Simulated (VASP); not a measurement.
# Tl (Fd-3m) in VASP: single point with r2SCAN

Aim: the single point of Tl with r2SCAN.

Program: VASP 6.6.1. These are calculated values, not measurements. Logs are shortened: lines on timing, memory, paths and dates and some standing lists are left out, and cuts for length are marked.

## (1) The cell of the first run

Symmetry: Fd-3m, No. 227, cubic system. The conventional cell has a = 6.981 Å, b = 6.981 Å, c = 6.981 Å, α = 90.00°, β = 90.00°, γ = 90.00°. Tl (site symmetry -43m) has 4 Tl at 3.02 Å within 4.0 Å.

This isn't the form of Tl at room conditions, which is hcp.

## (2) Single point, r2SCAN

POSCAR

```
Tl
1.0
    0.0000000000      3.4904965475      3.4904965475
    3.4904965475      0.0000000000      3.4904965475
    3.4904965475      3.4904965475      0.0000000000
Tl
2
Direct
    0.0000000000      0.0000000000      0.0000000000
    0.2500000000      0.2500000000      0.2500000000
```

INCAR.step1

```
  PREC = Accurate
  ENCUT = 550
  ISMEAR = -1
  SIGMA = 0.05
  LREAL = F
  LASPH = T
  NELM = 120
  NBANDS = 20
  GGA = PE
  ALGO = Normal
  EDIFF = 1E-5
  LWAVE = T
  LCHARG = F
  GGA_COMPAT = F
```

INCAR.step2

```
  PREC = Accurate
  ENCUT = 550
  EDIFF = 1E-6
  ISMEAR = -1
  SIGMA = 0.05
  LREAL = F
  LASPH = T
  NELM = 120
  ALGO = Normal
  ISIF = 2
  LWAVE = F
  LCHARG = T
  METAGGA = R2SCAN
  LMIXTAU = T
  LELF = T
  LVHAR = T
  NBANDS = 20
  ISTART = 1
  GGA_COMPAT = F
```

KPOINTS

```
Automatic mesh
0
Gamma
  6 6 6
```

Potentials or basis: VASP PAW PBE potentials, release 64 (Tl_d).

Run with:

```console
> cat potpaw_PBE.64/Tl_d/POTCAR > POTCAR
> cp INCAR.step1 INCAR
> mpirun -np 1 vasp_std > vasp.out
> cp INCAR.step2 INCAR
> mpirun -np 1 vasp_std > vasp.out
```

OUTCAR:

```text
PREC = Accurate
   ENCUT = 550
   EDIFF = 1E-6
   ISMEAR = -1
   LREAL = F
   LASPH = T
   NELM = 120
   ISIF = 2
   METAGGA = R2SCAN
   ISTART = 1

 ion  position               nearest neighbor table
   1  0.000  0.000  0.000-   2 3.02   2 3.02   2 3.02   2 3.02
   2  0.250  0.250  0.250-   1 3.02   1 3.02   1 3.02   1 3.02

  LATTYP: Found a face centered cubic cell.
 ALAT       =     6.9809930950

  Lattice vectors:

 A1 = (   0.0000000000,   3.4904965475,   3.4904965475)
 A2 = (   3.4904965475,   0.0000000000,   3.4904965475)
 A3 = (   3.4904965475,   3.4904965475,   0.0000000000)

Analysis of symmetry for initial positions (statically):
=====================================================================
 Subroutine PRICEL returns:
 Original cell was already a primitive cell.

 Routine SETGRP: Setting up the symmetry group for a
 face centered cubic supercell.

 Subroutine GETGRP returns: Found 48 space group operations
 (whereof 24 operations were pure point group operations)
 out of a pool of 48 trial point group operations.

The static configuration has the point symmetry T_d .
 The point group associated with its full space group is O_h .

Analysis of symmetry for dynamics (positions and initial velocities):
=====================================================================
 Subroutine PRICEL returns:
 Original cell was already a primitive cell.

 Routine SETGRP: Setting up the symmetry group for a
 face centered cubic supercell.

 Subroutine GETGRP returns: Found 48 space group operations
 (whereof 24 operations were pure point group operations)
 out of a pool of 48 trial point group operations.

The dynamic configuration has the point symmetry T_d .
 The point group associated with its full space group is O_h .

 Subroutine INISYM returns: Found 48 space group operations
 (whereof 24 operations are pure point group operations),
 and found     1 'primitive' translations

----------------------------------------------------------------------------------------

                                     Primitive cell

  volume of cell :      85.0534

  direct lattice vectors                    reciprocal lattice vectors
     0.000000000  3.490496547  3.490496547    -0.143246095  0.143246095  0.143246095
     3.490496547  0.000000000  3.490496547     0.143246095 -0.143246095  0.143246095
     3.490496547  3.490496547  0.000000000     0.143246095  0.143246095 -0.143246095

  length of vectors
     4.936307557  4.936307557  4.936307557     0.248109515  0.248109515  0.248109515

  position of ions in fractional coordinates (direct lattice)
     0.000000000  0.000000000  0.000000000
     0.250000000  0.250000000  0.250000000

  ion indices of the primitive-cell ions
   primitive index   ion index
                 1           1
                 2           2

----------------------------------------------------------------------------------------

 KPOINTS: Automatic mesh

Automatic generation of k-mesh.
 Grid dimensions read from file:
 generate k-points for:    6    6    6

 Generating k-lattice:

  Cartesian coordinates                     Fractional coordinates (reciprocal lattice)
    -0.023874349  0.023874349  0.023874349     0.166666667  0.000000000  0.000000000
     0.023874349 -0.023874349  0.023874349     0.000000000  0.166666667  0.000000000
     0.023874349  0.023874349 -0.023874349     0.000000000  0.000000000  0.166666667

  Length of vectors
     0.041351586  0.041351586  0.041351586

  Shift w.r.t. Gamma in fractional coordinates (k-lattice)
     0.000000000  0.000000000  0.000000000

 Subroutine IBZKPT returns following result:
 ===========================================

 Found     16 irreducible k-points:

 Following reciprocal coordinates:
            Coordinates               Weight
  0.000000  0.000000  0.000000      1.000000
  0.166667  0.000000  0.000000      8.000000
  0.333333  0.000000  0.000000      8.000000
  0.500000  0.000000  0.000000      4.000000
  0.166667  0.166667  0.000000      6.000000
  0.333333  0.166667  0.000000     24.000000
[... 8 lines left out ...]
 -0.333333  0.333333  0.166667     24.000000
 -0.333333  0.500000  0.166667     12.000000
   k-points           NKPTS =     16   k-points in BZ     NKDIM =     16   number of bands    NBANDS=     20
   number of dos      NEDOS =    301   number of ions     NIONS =      2
   total plane-waves  NPLWV =  64000
   dimension x,y,z NGX =    40 NGY =   40 NGZ =   40
   dimension x,y,z NGXF=    80 NGYF=   80 NGZF=   80
   ions per type =               2
   NGX,Y,Z   is equivalent  to a cutoff of  13.47, 13.47, 13.47 a.u.
   NGXF,Y,Z  is equivalent  to a cutoff of  26.94, 26.94, 26.94 a.u.
 SYSTEM =  unknown system
   PREC   = accura    normal or accurate (medium, high low for compatibility)
   ISTART =      1    job   : 0-new  1-cont  2-samecut
   ICHARG =      0    charge: 1-file 2-atom 10-const
   ISPIN  =      1    spin polarized calculation?
   LNONCOLLINEAR =      F non collinear calculations
   LSORBIT =      F    spin-orbit coupling
   LASPH  =      T    aspherical Exc in radial PAW
   ENCUT  =  550.0 eV  40.42 Ry    6.36 a.u.   9.44  9.44  9.44*2*pi/ulx,y,z
   NELM   =    120;   NELMIN=  2; NELMDL=  0     # of ELM steps
   EDIFF  = 0.1E-05   stopping-criterion for ELM
   LREAL  =      F    real-space projection
[... 7 lines left out ...]
   TEBEG  =    0.0;   TEEND  =   0.0 temperature during run
   PSTRESS=    0.0 pullay stress
   NELECT =      26.0000    total number of electrons
   NUPDOWN=      -1.0000    fix difference up-down
   EMIN   =  10.00;   EMAX   =-10.00  energy-range for DOS
   EFERMI =   0.00;   METHOD = LEGACY
   ISMEAR =    -1;   SIGMA  =   0.05  broadening in eV -4-tet -1-fermi 0-gaus
   EFERMI_NEDOS =   21; number of points for ismear=-14 and -15
   IALGO  =     38    algorithm
   IMIX   =      4    mixing-type and parameters
     AMIX     =   0.40;   BMIX     =  1.00
     AMIX_MAG =   1.60;   BMIX_MAG =  1.00
  volume/ion in A,a.u.               =      42.53       286.98
  Fermi-wavevector in a.u.,A,eV,Ry     =   1.102813  2.084015 16.547373  1.216198
  Thomas-Fermi vector in A             =   2.239262
   LORBIT       =      0    0 simple, 1 ext, 2 COOP (PROOUT), +10 PAW based schemes
   METAGGA = R2SCAN    functional components
   LHFCALC =     F    Hartree Fock is set to
   AEXX    =    0.0000 exact exchange contribution
   IVDW    =     0    specifies the selected vdW correction
   LEPSILON=     F    determine dielectric tensor
   LRPA    =     F    only Hartree local field effects (RPA)
 non-spin polarized calculation
  energy-cutoff  :      550.00
  volume of cell :       85.05
 maximum number of plane-waves:      2523
 NGX is ok and might be reduce to    40

 number of electron      25.9999997 magnetization

 Free energy of the ion-electron system (eV)
  ---------------------------------------------------
  ext. energy  EPLUGINS =         0.00000000
  ---------------------------------------------------
  free energy    TOTEN  =      -105.57023661 eV

  energy without entropy =     -105.55529100  energy(sigma->0) =     -105.56276381

 E-fermi :   3.0110     XC(G=0):  -8.6008

 val. band max:        2.8866861117   @ k =   0.5000   0.3333   0.0000
 cond. band min:       3.0350203580   @ k =   0.3333   0.3333   0.0000
 fundamental gap:      0.1483342463
 Fermi energy:         3.0109792731

 k-point     1 :       0.0000    0.0000    0.0000
  band No.  band energies     occupation
      1      -9.4231      2.00000
      2      -9.4231      2.00000
      3      -9.4231      2.00000
      4      -9.3419      2.00000
      5      -9.3419      2.00000
      6      -8.7511      2.00000
[... 12 lines left out ...]
     19       8.1839      0.00000
     20      11.9839      0.00000

 k-point     2 :       0.1667    0.0000    0.0000
  band No.  band energies     occupation
      1      -9.4579      2.00000
      2      -9.4579      2.00000
      3      -9.4197      2.00000
      4      -9.2894      2.00000
      5      -9.2894      2.00000
      6      -8.7862      2.00000
[... 12 lines left out ...]
     19       9.7672      0.00000
     20      11.3967      0.00000

 k-point     3 :       0.3333    0.0000    0.0000
  band No.  band energies     occupation
      1      -9.4817      2.00000
      2      -9.4817      2.00000
      3      -9.4129      2.00000
      4      -9.2386      2.00000
      5      -9.2386      2.00000
      6      -8.8518      2.00000
[... 12 lines left out ...]
     19       9.7519      0.00000
     20      11.8532      0.00000

 k-point     4 :       0.5000    0.0000    0.0000
  band No.  band energies     occupation
      1      -9.4850      2.00000
      2      -9.4850      2.00000
      3      -9.4094      2.00000
      4      -9.2276      2.00000
      5      -9.2276      2.00000
      6      -8.8830      2.00000
[... 12 lines left out ...]
     19      12.3329      0.00000
     20      12.4707      0.00000

 k-point     5 :       0.1667    0.1667    0.0000
  band No.  band energies     occupation
      1      -9.4661      2.00000
      2      -9.4464      2.00000
      3      -9.4464      2.00000
      4      -9.2959      2.00000
      5      -9.2327      2.00000
      6      -8.9097      2.00000
[... 12 lines left out ...]
     19      10.0479      0.00000
     20      10.1267      0.00000
[... 169 lines left out ...]
      6      -8.9998      2.00000
[... 12 lines left out ...]
     19      12.9663      0.00000
     20      12.9663      0.00000

 k-point    14 :       0.5000    0.3333    0.1667
  band No.  band energies     occupation
      1      -9.5257      2.00000
      2      -9.5221      2.00000
      3      -9.3551      2.00000
      4      -9.1791      2.00000
      5      -9.0829      2.00000
      6      -9.0765      2.00000
[... 12 lines left out ...]
     19      12.0202      0.00000
     20      12.2028      0.00000

 k-point    15 :      -0.3333    0.3333    0.1667
  band No.  band energies     occupation
      1      -9.5544      2.00000
      2      -9.5267      2.00000
      3      -9.3043      2.00000
      4      -9.1341      2.00000
      5      -9.0844      2.00000
      6      -9.0670      2.00000
[... 12 lines left out ...]
     19      11.4340      0.00000
     20      13.2416      0.00000

 k-point    16 :      -0.3333    0.5000    0.1667
  band No.  band energies     occupation
      1      -9.5412      2.00000
      2      -9.5412      2.00000
      3      -9.2536      2.00000
      4      -9.2535      2.00000
      5      -9.0162      2.00000
      6      -9.0162      2.00000
[... 12 lines left out ...]
     19      13.4875      0.00000
     20      13.4875      0.00000

------------------------ aborting loop because EDIFF is reached ----------------------------------------

  FORCE on cell =-STRESS in cart. coord.  units (eV):
  Direction    XX          YY          ZZ          XY          YZ          ZX
  --------------------------------------------------------------------------------------
  -------------------------------------------------------------------------------------
  Total       -0.1676891     -0.1676891     -0.1676891     -0.0000000     -0.0000000      0.0000000
  in kB       -3.1588127     -3.1588127     -3.1588127     -0.0000000     -0.0000000      0.0000000
  external PRESSURE =      -3.1588127 kB  Pullay stress =       0.0000000 kB

 VOLUME and BASIS-vectors are now :
 -----------------------------------------------------------------------------
  energy-cutoff  :      550.00
  volume of cell :       85.05
      direct lattice vectors                 reciprocal lattice vectors
     0.000000000  3.490496547  3.490496547    -0.143246095  0.143246095  0.143246095
     3.490496547  0.000000000  3.490496547     0.143246095 -0.143246095  0.143246095
     3.490496547  3.490496547  0.000000000     0.143246095  0.143246095 -0.143246095

 POSITION                                       TOTAL-FORCE (eV/Angst)
 -----------------------------------------------------------------------------------
      0.00000      0.00000      0.00000        -0.000000     -0.000000     -0.000000
      1.74525      1.74525      1.74525         0.000000      0.000000      0.000000
 -----------------------------------------------------------------------------------
    total drift:                               -0.000000     -0.000000      0.000000

  FREE ENERGIE OF THE ION-ELECTRON SYSTEM (eV)
  ---------------------------------------------------
  free  energy   TOTEN  =      -105.5702366124 eV

  energy  without entropy=     -105.5552909998  energy(sigma->0) =     -105.56276381
```

Run time: 2.5 min. Hardware: 1 thread of Intel Xeon (Emerald Rapids), shared host; peak memory 0.26 GiB.

Results:

* Free energy: -105.5702 eV
* Pressure: -0.3 GPa
* Band gap on the k mesh: zero (bands 13 and 14 overlap by 3.21 eV)

Caveat: the PAW data sets were made with another functional, which shifts forces and pressure a little; spin-orbit coupling is left out, which moves the levels of the heavy elements.

The gap in the log of VASP goes by the Fermi energy; the results here count the filled bands.